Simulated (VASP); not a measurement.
# Sr (Fm-3m) in VASP: notebook, part 2 of 2

VASP 6.6.1. The steps go on from the part before.

## (6) Single point, LDA (54.80 Å³/atom)

This run uses another cell than the first one, of 54.80 Å³/atom.

File INCAR:

```
SYSTEM = Sr
ALGO = Normal
EDIFF = 1E-6
ENCUT = 520
ISIF = 2
ISMEAR = -1
LASPH = .TRUE.
LCHARG = .FALSE.
LREAL = .FALSE.
LWAVE = .FALSE.
NBANDS = 11
NELM = 80
PREC = Accurate
SIGMA = 0.1
```

File KPOINTS:

```
k-points
0
G
  15 15 15
  0 0 0
```

File POSCAR:

```
Sr
1.0
    0.0000000000      3.0146529396      3.0146529396
    3.0146529396      0.0000000000      3.0146529396
    3.0146529396      3.0146529396      0.0000000000
Sr
1
Direct
    0.0000000000      0.0000000000      0.0000000000
```

Potentials or basis: VASP PAW LDA potentials, release 64 (Sr_sv).

Started as:

```
cat potpaw_LDA.64/Sr_sv/POTCAR > POTCAR
mpirun -np 1 vasp_std > vasp.out
```

OUTCAR:

```text
SYSTEM = Sr
   EDIFF = 1E-6
   ENCUT = 520
   ISIF = 2
   ISMEAR = -1
   LASPH = .TRUE.
   LREAL = .FALSE.
   NELM = 80
   PREC = Accurate

 ion  position               nearest neighbor table
   1  0.000  0.000  0.000-

  LATTYP: Found a face centered cubic cell.
 ALAT       =     6.0293058792

  Lattice vectors:

 A1 = (   0.0000000000,   3.0146529396,   3.0146529396)
 A2 = (   3.0146529396,   0.0000000000,   3.0146529396)
 A3 = (   3.0146529396,   3.0146529396,   0.0000000000)

Analysis of symmetry for initial positions (statically):
=====================================================================
 Subroutine PRICEL returns:
 Original cell was already a primitive cell.

 Routine SETGRP: Setting up the symmetry group for a
 face centered cubic supercell.

 Subroutine GETGRP returns: Found 48 space group operations
 (whereof 48 operations were pure point group operations)
 out of a pool of 48 trial point group operations.

The static configuration has the point symmetry O_h .

Analysis of symmetry for dynamics (positions and initial velocities):
=====================================================================
 Subroutine PRICEL returns:
 Original cell was already a primitive cell.

 Routine SETGRP: Setting up the symmetry group for a
 face centered cubic supercell.

 Subroutine GETGRP returns: Found 48 space group operations
 (whereof 48 operations were pure point group operations)
 out of a pool of 48 trial point group operations.

The dynamic configuration has the point symmetry O_h .

 Subroutine INISYM returns: Found 48 space group operations
 (whereof 48 operations are pure point group operations),
 and found     1 'primitive' translations

----------------------------------------------------------------------------------------

                                     Primitive cell

  volume of cell :      54.7951

  direct lattice vectors                    reciprocal lattice vectors
     0.000000000  3.014652940  3.014652940    -0.165856571  0.165856571  0.165856571
     3.014652940  0.000000000  3.014652940     0.165856571 -0.165856571  0.165856571
[... 111 lines left out ...]
   IVDW    =     0    specifies the selected vdW correction
   LEPSILON=     F    determine dielectric tensor
   LRPA    =     F    only Hartree local field effects (RPA)
 non-spin polarized calculation
  energy-cutoff  :      520.00
  volume of cell :       54.80
 maximum number of plane-waves:      1488
   NGX = 15   NGY = 15   NGZ = 15

 number of electron      10.0000000 magnetization

 Free energy of the ion-electron system (eV)
  ---------------------------------------------------
  ext. energy  EPLUGINS =         0.00000000
  ---------------------------------------------------
  free energy    TOTEN  =        -1.88872642 eV

  energy without entropy =       -1.84631074  energy(sigma->0) =       -1.86751858

 E-fermi :   1.4186     XC(G=0):  -7.5684

 val. band max:        1.4082751892   @ k =  -0.3333   0.4000   0.0667
 cond. band min:       1.4222008847   @ k =  -0.3333   0.4000   0.1333
 fundamental gap:      0.0139256956
 Fermi energy:         1.4186148777

 k-point     1 :       0.0000    0.0000    0.0000
  band No.  band energies     occupation
      1     -35.0192      2.00000
      2     -17.0018      2.00000
      3     -17.0018      2.00000
      4     -17.0018      2.00000
      5      -2.2347      2.00000
      6       3.6755      0.00000
      7       3.6755      0.00000
      8       3.6755      0.00000
      9       5.1335      0.00000
     10       5.1335      0.00000
     11       8.6179      0.00000
[... 309 lines left out ...]
 k-point    24 :       0.2000    0.1333    0.0000
  band No.  band energies     occupation
      1     -35.0140      2.00000
      2     -17.0597      2.00000
      3     -17.0205      2.00000
      4     -17.0188      2.00000
      5      -1.6035      2.00000
      6       2.9514      0.00000
      7       3.9069      0.00000
      8       3.9675      0.00000
      9       4.3452      0.00000
     10       5.3469      0.00000
     11       9.6215      0.00000

 [... further k-points ...]

------------------------ aborting loop because EDIFF is reached ----------------------------------------

  FORCE on cell =-STRESS in cart. coord.  units (eV):
  Direction    XX          YY          ZZ          XY          YZ          ZX
  --------------------------------------------------------------------------------------
  -------------------------------------------------------------------------------------
  Total       -0.4466957     -0.4466957     -0.4466957      0.0000000     -0.0000000     -0.0000000
  in kB      -13.0611199    -13.0611199    -13.0611199      0.0000000     -0.0000000     -0.0000000
  external PRESSURE =     -13.0611199 kB  Pullay stress =       0.0000000 kB

 VOLUME and BASIS-vectors are now :
 -----------------------------------------------------------------------------
  energy-cutoff  :      520.00
  volume of cell :       54.80
      direct lattice vectors                 reciprocal lattice vectors
     0.000000000  3.014652940  3.014652940    -0.165856571  0.165856571  0.165856571
     3.014652940  0.000000000  3.014652940     0.165856571 -0.165856571  0.165856571
     3.014652940  3.014652940  0.000000000     0.165856571  0.165856571 -0.165856571

 POSITION                                       TOTAL-FORCE (eV/Angst)
 -----------------------------------------------------------------------------------
      0.00000      0.00000      0.00000         0.000000     -0.000000      0.000000
 -----------------------------------------------------------------------------------
    total drift:                                0.000000      0.000000      0.000000

  FREE ENERGIE OF THE ION-ELECTRON SYSTEM (eV)
  ---------------------------------------------------
  free  energy   TOTEN  =        -1.8887264203 eV

  energy  without entropy=       -1.8463107372  energy(sigma->0) =       -1.86751858
```

OSZICAR:

```text
N       E                     dE             d eps       ncg     rms          rms(c)
DAV:   1     0.361913284174E+02    0.36191E+02   -0.47735E+03  2640   0.787E+02
DAV:   2    -0.223050168016E+00   -0.36414E+02   -0.35827E+02  3081   0.156E+02
DAV:   3    -0.181637792784E+01   -0.15933E+01   -0.15693E+01  3887   0.239E+01
DAV:   4    -0.189016262567E+01   -0.73785E-01   -0.73599E-01  3480   0.476E+00
DAV:   5    -0.189184644768E+01   -0.16838E-02   -0.16837E-02  3765   0.552E-01    0.113E+01
DAV:   6    -0.189006254717E+01    0.17839E-02   -0.62476E-03  3158   0.949E-01    0.633E+00
DAV:   7    -0.188877014709E+01    0.12924E-02   -0.10392E-02  2896   0.119E+00    0.281E-01
DAV:   8    -0.188870565680E+01    0.64490E-04   -0.14278E-03  4181   0.209E-01    0.637E-02
DAV:   9    -0.188872050273E+01   -0.14846E-04   -0.11602E-05  3098   0.301E-02    0.293E-02
DAV:  10    -0.188872613529E+01   -0.56326E-05   -0.50518E-06  3648   0.212E-02    0.104E-02
DAV:  11    -0.188872642034E+01   -0.28505E-06   -0.40641E-07  1695   0.647E-03
   1 F= -.18887264E+01 E0= -.18675186E+01  d E =-.424157E-01
```

Wall time 30 s (1 thread of Intel Xeon Platinum 8488C (Sapphire Rapids), shared host); peak memory 0.19 GiB.

What came out:

| Quantity | Value |
| --- | --- |
| Free energy | -1.8887 eV |
| Pressure | -1.3 GPa |
| Band gap on the k mesh | zero (filled and empty bands overlap) |

## (7) The runs side by side

```csv
cell,pressure (GPa)
"a = 4.105 Å, angles 60.0°, 1 atom",0.0
"a = 4.159 Å, angles 60.0°, 1 atom",-0.5
"a = 4.212 Å, angles 60.0°, 1 atom",-1.0
"a = 4.263 Å, angles 60.0°, 1 atom",-1.3
```

Alike in all rows: task single point; level LDA; potentials or basis VASP PAW LDA potentials, release 64 (Sr_sv); no spin polarisation; k mesh 15 × 15 × 15; cutoff (eV) 520; smearing fermi-dirac 0.1 eV.

Total energies depend on the potentials used, so only differences within one code and one set of settings carry meaning.
